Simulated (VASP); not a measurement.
# Ba (Im-3m) in VASP: single point with PBEsol

Aim: the single point of Ba with PBEsol.

Program: VASP 6.6.1. These are calculated values, not measurements. Logs are shortened: lines on timing, memory, paths and dates and some standing lists are left out, and cuts for length are marked.

## (1) The cell of the first run

Symmetry: Im-3m, No. 229, cubic system. Conventional cell: a = 4.876 Å, b = 4.876 Å, c = 4.876 Å, α = 90.00°, β = 90.00°, γ = 90.00°. Within 5.5 Å of Ba (site symmetry m-3m) lie 14 Ba at 4.22 to 4.88 Å.

## (2) Single point, PBEsol

INCAR reads:

```
PREC = Accurate
ENCUT = 500
EDIFF = 1E-6
ISMEAR = 0
SIGMA = 0.1
LREAL = F
LASPH = T
NELM = 120
ALGO = Normal
ISIF = 2
LWAVE = F
LCHARG = T
GGA = PS
LELF = T
LVHAR = T
NBANDS = 11
GGA_COMPAT = F
```

KPOINTS reads:

```
regular mesh
0
Gamma
  12 12 12
```

POSCAR reads:

```
Ba
1.0
   -2.4382289907      2.4382289907      2.4382289907
    2.4382289907     -2.4382289907      2.4382289907
    2.4382289907      2.4382289907     -2.4382289907
Ba
1
Direct
    0.0000000000      0.0000000000      0.0000000000
```

Potentials or basis: VASP PAW PBE potentials, release 64 (Ba_sv).

The run is started by

```
$ cat potpaw_PBE.64/Ba_sv/POTCAR > POTCAR
$ mpirun -np 1 vasp_std > vasp.out
```

OUTCAR:

```text
PREC = Accurate
   ENCUT = 500
   EDIFF = 1E-6
   ISMEAR = 0
   LREAL = F
   LASPH = T
   NELM = 120
   ISIF = 2
   GGA = PS

 ion  position               nearest neighbor table
   1  0.000  0.000  0.000-

  LATTYP: Found a body centered cubic cell.
 ALAT       =     4.8764579814

  Lattice vectors:

 A1 = (  -2.4382289907,   2.4382289907,   2.4382289907)
 A2 = (   2.4382289907,  -2.4382289907,   2.4382289907)
 A3 = (   2.4382289907,   2.4382289907,  -2.4382289907)

Analysis of symmetry for initial positions (statically):
=====================================================================
 Subroutine PRICEL returns:
 Original cell was already a primitive cell.

 Routine SETGRP: Setting up the symmetry group for a
 body centered cubic supercell.

 Subroutine GETGRP returns: Found 48 space group operations
 (whereof 48 operations were pure point group operations)
 out of a pool of 48 trial point group operations.

The static configuration has the point symmetry O_h .

Analysis of symmetry for dynamics (positions and initial velocities):
=====================================================================
 Subroutine PRICEL returns:
 Original cell was already a primitive cell.

 Routine SETGRP: Setting up the symmetry group for a
 body centered cubic supercell.

 Subroutine GETGRP returns: Found 48 space group operations
 (whereof 48 operations were pure point group operations)
 out of a pool of 48 trial point group operations.

The dynamic configuration has the point symmetry O_h .

 Subroutine INISYM returns: Found 48 space group operations
 (whereof 48 operations are pure point group operations),
 and found     1 'primitive' translations

----------------------------------------------------------------------------------------

                                     Primitive cell

  volume of cell :      57.9807

  direct lattice vectors                    reciprocal lattice vectors
    -2.438228991  2.438228991  2.438228991     0.000000000  0.205066875  0.205066875
     2.438228991 -2.438228991  2.438228991     0.205066875  0.000000000  0.205066875
     2.438228991  2.438228991 -2.438228991     0.205066875  0.205066875  0.000000000

  length of vectors
     4.223136492  4.223136492  4.223136492     0.290008356  0.290008356  0.290008356

  position of ions in fractional coordinates (direct lattice)
     0.000000000  0.000000000  0.000000000

  ion indices of the primitive-cell ions
   primitive index   ion index
                 1           1

----------------------------------------------------------------------------------------

 KPOINTS: regular mesh

Automatic generation of k-mesh.
 Grid dimensions read from file:
 generate k-points for:   12   12   12

 Generating k-lattice:

  Cartesian coordinates                     Fractional coordinates (reciprocal lattice)
     0.000000000  0.017088906  0.017088906     0.083333333  0.000000000  0.000000000
     0.017088906  0.000000000  0.017088906     0.000000000  0.083333333  0.000000000
     0.017088906  0.017088906  0.000000000     0.000000000  0.000000000  0.083333333

  Length of vectors
     0.024167363  0.024167363  0.024167363

  Shift w.r.t. Gamma in fractional coordinates (k-lattice)
     0.000000000  0.000000000  0.000000000

 Subroutine IBZKPT returns following result:
 ===========================================

 Found     72 irreducible k-points:

 Following reciprocal coordinates:
            Coordinates               Weight
  0.000000  0.000000  0.000000      1.000000
  0.083333  0.000000  0.000000     12.000000
  0.166667  0.000000  0.000000     12.000000
  0.250000  0.000000  0.000000     12.000000
  0.333333  0.000000  0.000000     12.000000
  0.416667  0.000000  0.000000     12.000000
[... 16 lines left out ...]
  0.333333  0.083333  0.083333     24.000000
  0.416667  0.083333  0.083333     12.000000
 [... further k-points ...]
   k-points           NKPTS =     72   k-points in BZ     NKDIM =     72   number of bands    NBANDS=     11
   number of dos      NEDOS =    301   number of ions     NIONS =      1
   total plane-waves  NPLWV =  32768
   dimension x,y,z NGX =    32 NGY =   32 NGZ =   32
   dimension x,y,z NGXF=    64 NGYF=   64 NGZF=   64
   ions per type =               1
   NGX,Y,Z   is equivalent  to a cutoff of  12.60, 12.60, 12.60 a.u.
   NGXF,Y,Z  is equivalent  to a cutoff of  25.19, 25.19, 25.19 a.u.
 SYSTEM =  unknown system
   PREC   = accura    normal or accurate (medium, high low for compatibility)
   ISTART =      0    job   : 0-new  1-cont  2-samecut
   ICHARG =      2    charge: 1-file 2-atom 10-const
   ISPIN  =      1    spin polarized calculation?
   LNONCOLLINEAR =      F non collinear calculations
   LSORBIT =      F    spin-orbit coupling
   LASPH  =      T    aspherical Exc in radial PAW
   ENCUT  =  500.0 eV  36.75 Ry    6.06 a.u.   7.70  7.70  7.70*2*pi/ulx,y,z
   NELM   =    120;   NELMIN=  2; NELMDL= -5     # of ELM steps
   EDIFF  = 0.1E-05   stopping-criterion for ELM
   LREAL  =      F    real-space projection
   EDIFFG = 0.1E-04   stopping-criterion for IOM
   NSW    =      0    number of steps for IOM
   IBRION =     -1    ionic relax: 0-MD 1-quasi-New 2-CG
   NFREE  =      0    steps in history (QN), initial steepest desc. (CG)
   ISIF   =      2    stress and relaxation
   ISYM   =      2    0-nonsym 1-usesym 2-fastsym
   POTIM  = 0.5000    time-step for ionic-motion
   TEBEG  =    0.0;   TEEND  =   0.0 temperature during run
   PSTRESS=    0.0 pullay stress
   NELECT =      10.0000    total number of electrons
   NUPDOWN=      -1.0000    fix difference up-down
   EMIN   =  10.00;   EMAX   =-10.00  energy-range for DOS
   EFERMI =   0.00;   METHOD = LEGACY
   ISMEAR =     0;   SIGMA  =   0.10  broadening in eV -4-tet -1-fermi 0-gaus
   EFERMI_NEDOS =   21; number of points for ismear=-14 and -15
   IALGO  =     38    algorithm
   IMIX   =      4    mixing-type and parameters
     AMIX     =   0.40;   BMIX     =  1.00
     AMIX_MAG =   1.60;   BMIX_MAG =  1.00
  volume/ion in A,a.u.               =      57.98       391.27
  Fermi-wavevector in a.u.,A,eV,Ry     =   0.911270  1.722050 11.298452  0.830413
  Thomas-Fermi vector in A             =   2.035529
   LORBIT       =      0    0 simple, 1 ext, 2 COOP (PROOUT), +10 PAW based schemes
   GGA     = PS    functional components
   LHFCALC =     F    Hartree Fock is set to
   AEXX    =    0.0000 exact exchange contribution
   IVDW    =     0    specifies the selected vdW correction
   LEPSILON=     F    determine dielectric tensor
   LRPA    =     F    only Hartree local field effects (RPA)
 non-spin polarized calculation
 Gauss-broadening in eV      SIGMA  =   0.10
  energy-cutoff  :      500.00
  volume of cell :       57.98
 maximum number of plane-waves:      1508
   NGX = 15   NGY = 15   NGZ = 15

 number of electron      10.0000001 magnetization

 Free energy of the ion-electron system (eV)
  ---------------------------------------------------
  ext. energy  EPLUGINS =         0.00000000
  ---------------------------------------------------
  free energy    TOTEN  =        -2.15178161 eV

  energy without entropy =       -2.14537952  energy(sigma->0) =       -2.14858056

 E-fermi :   1.8126     XC(G=0):  -7.7814

 val. band max:        1.7845069550   @ k =  -0.3333   0.5000   0.1667
 cond. band min:       1.8296723669   @ k =  -0.3333   0.4167   0.2500
 fundamental gap:      0.0451654119
 Fermi energy:         1.8126217849

 k-point     1 :       0.0000    0.0000    0.0000
  band No.  band energies     occupation
      1     -26.9069      2.00000
      2     -11.7828      2.00000
      3     -11.7828      2.00000
      4     -11.7828      2.00000
      5      -0.9899      2.00000
      6       3.7181      0.00000
      7       3.7181      0.00000
      8       3.7181      0.00000
      9       5.2705      0.00000
     10       5.2705      0.00000
     11       8.9961      0.00000

 k-point     2 :       0.0833    0.0000    0.0000
  band No.  band energies     occupation
      1     -26.9027      2.00000
      2     -11.8272      2.00000
      3     -11.7961      2.00000
      4     -11.7831      2.00000
      5      -0.8454      2.00000
      6       3.5995      0.00000
      7       3.6568      0.00000
      8       3.8654      0.00000
      9       5.0727      0.00000
     10       5.2582      0.00000
     11       9.1646      0.00000

 k-point     3 :       0.1667    0.0000    0.0000
  band No.  band energies     occupation
      1     -26.8913      2.00000
      2     -11.9453      2.00000
      3     -11.8322      2.00000
      4     -11.7841      2.00000
      5      -0.4453      2.00000
      6       3.3149      0.00000
      7       3.3934      0.00000
      8       4.2995      0.00000
      9       4.8934      0.00000
     10       5.2555      0.00000
     11       9.5202      0.00000

 k-point     4 :       0.2500    0.0000    0.0000
  band No.  band energies     occupation
      1     -26.8756      2.00000
      2     -12.0999      2.00000
      3     -11.8806      2.00000
      4     -11.7855      2.00000
      5       0.1023      2.00000
      6       2.9905      0.00000
      7       3.0281      0.00000
      8       4.9970      0.00000
      9       5.0016      0.00000
     10       5.3247      0.00000
     11       9.4542      0.00000

 k-point     5 :       0.3333    0.0000    0.0000
  band No.  band energies     occupation
      1     -26.8599      2.00000
      2     -12.2474      2.00000
      3     -11.9282      2.00000
      4     -11.7869      2.00000
      5       0.5893      2.00000
      6       2.7153      0.00000
      7       2.8950      0.00000
      8       5.2103      0.00000
      9       5.4992      0.00000
     10       5.9107      0.00000
     11       8.7468      0.00000

 k-point     6 :       0.4167    0.0000    0.0000
  band No.  band energies     occupation
      1     -26.8483      2.00000
      2     -12.3515      2.00000
      3     -11.9625      2.00000
      4     -11.7879      2.00000
      5       0.8136      2.00000
      6       2.5362      0.00000
      7       3.1320      0.00000
      8       5.2964      0.00000
      9       5.7469      0.00000
     10       6.9196      0.00000
     11       8.0348      0.00000

 k-point     7 :       0.5000    0.0000    0.0000
  band No.  band energies     occupation
      1     -26.8441      2.00000
      2     -12.3888      2.00000
      3     -11.9749      2.00000
      4     -11.7883      2.00000
      5       0.8529      2.00000
      6       2.4744      0.00000
      7       3.3446      0.00000
      8       5.2592      0.00000
      9       5.8924      0.00000
     10       7.5152      0.00000
     11       7.7209      0.00000

 k-point     8 :       0.0833    0.0833    0.0000
  band No.  band energies     occupation
      1     -26.8949      2.00000
      2     -11.9084      2.00000
      3     -11.8109      2.00000
      4     -11.7937      2.00000
      5      -0.5718      2.00000
      6       3.4272      0.00000
      7       3.4542      0.00000
      8       4.1736      0.00000
      9       4.8323      0.00000
     10       5.3229      0.00000
     11       9.3700      0.00000
[... 141 lines left out ...]
 k-point    19 :       0.3333    0.3333    0.0000
  band No.  band energies     occupation
      1     -26.8362      2.00000
      2     -12.2038      2.00000
      3     -12.2038      2.00000
      4     -11.8602      2.00000
      5       1.8906      0.27033
      6       2.4345      0.00000
      7       2.4345      0.00000
      8       5.5963      0.00000
      9       5.5963      0.00000
     10       6.9478      0.00000
     11       9.0001      0.00000

 k-point    20 :       0.0833    0.0833    0.0833
  band No.  band energies     occupation
      1     -26.8848      2.00000
      2     -12.0205      2.00000
      3     -11.8143      2.00000
      4     -11.8143      2.00000
      5      -0.1970      2.00000
      6       3.1197      0.00000
      7       3.1197      0.00000
      8       4.7470      0.00000
      9       5.1302      0.00000
     10       5.1302      0.00000
     11       9.5157      0.00000

 k-point    21 :       0.1667    0.0833    0.0833
  band No.  band energies     occupation
      1     -26.8709      2.00000
      2     -12.1430      2.00000
      3     -11.8689      2.00000
      4     -11.8191      2.00000
      5       0.3429      2.00000
      6       2.8010      0.00000
      7       2.8143      0.00000
      8       5.1423      0.00000
      9       5.3817      0.00000
     10       5.5136      0.00000
     11       9.7789      0.00000

 k-point    22 :       0.2500    0.0833    0.0833
  band No.  band energies     occupation
      1     -26.8570      2.00000
      2     -12.2507      2.00000
      3     -11.9340      2.00000
      4     -11.8240      2.00000
      5       0.8642      2.00000
      6       2.5847      0.00000
      7       2.6742      0.00000
      8       5.3054      0.00000
      9       5.6046      0.00000
     10       6.3975      0.00000
     11       9.1023      0.00000

 k-point    23 :       0.3333    0.0833    0.0833
  band No.  band energies     occupation
      1     -26.8467      2.00000
      2     -12.3234      2.00000
      3     -11.9851      2.00000
      4     -11.8275      2.00000
      5       1.1157      2.00000
      6       2.4441      0.00000
      7       2.9143      0.00000
      8       5.4143      0.00000
      9       5.8158      0.00000
     10       7.2426      0.00000
     11       8.4346      0.00000

 k-point    24 :       0.4167    0.0833    0.0833
  band No.  band energies     occupation
      1     -26.8430      2.00000
      2     -12.3491      2.00000
      3     -12.0043      2.00000
      4     -11.8288      2.00000
      5       1.1560      2.00000
      6       2.3969      0.00000
      7       3.1394      0.00000
      8       5.3994      0.00000
      9       5.9203      0.00000
     10       7.8073      0.00000
     11       8.0256      0.00000

 [... further k-points ...]
[... 5 lines left out ...]
  --------------------------------------------------------------------------------------
  -------------------------------------------------------------------------------------
  Total        0.0296552      0.0296552      0.0296552     -0.0000000      0.0000000      0.0000000
  in kB        0.8194599      0.8194599      0.8194599     -0.0000000      0.0000000      0.0000000
  external PRESSURE =       0.8194599 kB  Pullay stress =       0.0000000 kB

 VOLUME and BASIS-vectors are now :
 -----------------------------------------------------------------------------
  energy-cutoff  :      500.00
  volume of cell :       57.98
      direct lattice vectors                 reciprocal lattice vectors
    -2.438228991  2.438228991  2.438228991     0.000000000  0.205066875  0.205066875
     2.438228991 -2.438228991  2.438228991     0.205066875  0.000000000  0.205066875
     2.438228991  2.438228991 -2.438228991     0.205066875  0.205066875  0.000000000

 POSITION                                       TOTAL-FORCE (eV/Angst)
 -----------------------------------------------------------------------------------
      0.00000      0.00000      0.00000         0.000000      0.000000      0.000000
 -----------------------------------------------------------------------------------
    total drift:                                0.000000      0.000000      0.000000

  FREE ENERGIE OF THE ION-ELECTRON SYSTEM (eV)
  ---------------------------------------------------
  free  energy   TOTEN  =        -2.1517816099 eV

  energy  without entropy=       -2.1453795150  energy(sigma->0) =       -2.14858056
```

It took 19 s on 1 thread of Intel Xeon (Emerald Rapids), shared host; peak memory 0.19 GiB.

Results:

```
Free energy            : -2.1518 eV
Pressure               : 0.1 GPa
Band gap on the k mesh : zero (bands 5 and 6 overlap by 1.26 eV)
```

Caveat: the PAW data sets were made with another functional, which shifts forces and pressure a little; spin-orbit coupling is left out, which moves the levels of the heavy elements.

The gap in the log of VASP goes by the Fermi energy; the results here count the filled bands.